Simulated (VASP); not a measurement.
Input of a VASP 6.6.1 run:

Contents of INCAR:

```
SYSTEM = CdTe
PREC = Accurate ; ENCUT = 500
EDIFF = 1E-6 ; ISMEAR = 0
SIGMA = 0.02 ; LREAL = .FALSE.
LASPH = .TRUE. ; NELM = 120
ALGO = Normal ; ISIF = 2
LWAVE = .FALSE. ; LCHARG = .FALSE.
GGA = PE ; NBANDS = 16
GGA_COMPAT = .FALSE.
```

The input KPOINTS:

```
Automatic mesh
0
G
  8 8 8
  0 0 0
```

POSCAR

```
CdTe
1.0
    0.0000000000      3.3094718478      3.3094718478
    3.3094718478      0.0000000000      3.3094718478
    3.3094718478      3.3094718478      0.0000000000
Cd Te
1 1
Direct
    0.0000000000      0.0000000000      0.0000000000
    0.2500000000      0.2500000000      0.2500000000
```

Potentials or basis: VASP PAW PBE potentials, release 64 (Cd, Te).

Command:

```sh
$ cat potpaw_PBE.64/Cd/POTCAR potpaw_PBE.64/Te/POTCAR > POTCAR
$ mpirun -np 1 vasp_std > vasp.out
```

What does it give for the band gap on the k mesh?

0.58 eV.

Predict the pressure.

0.1 GPa.

Caveat: semilocal functionals underestimate gaps, and a narrow one can read as zero; spin-orbit coupling is left out, which moves the levels of the heavy elements.

Cost: the PBE single point behind this (2 atoms in its input) took 24 s of wall time on one MPI rank of Intel Xeon (Emerald Rapids). The host was shared, so the time is rough.
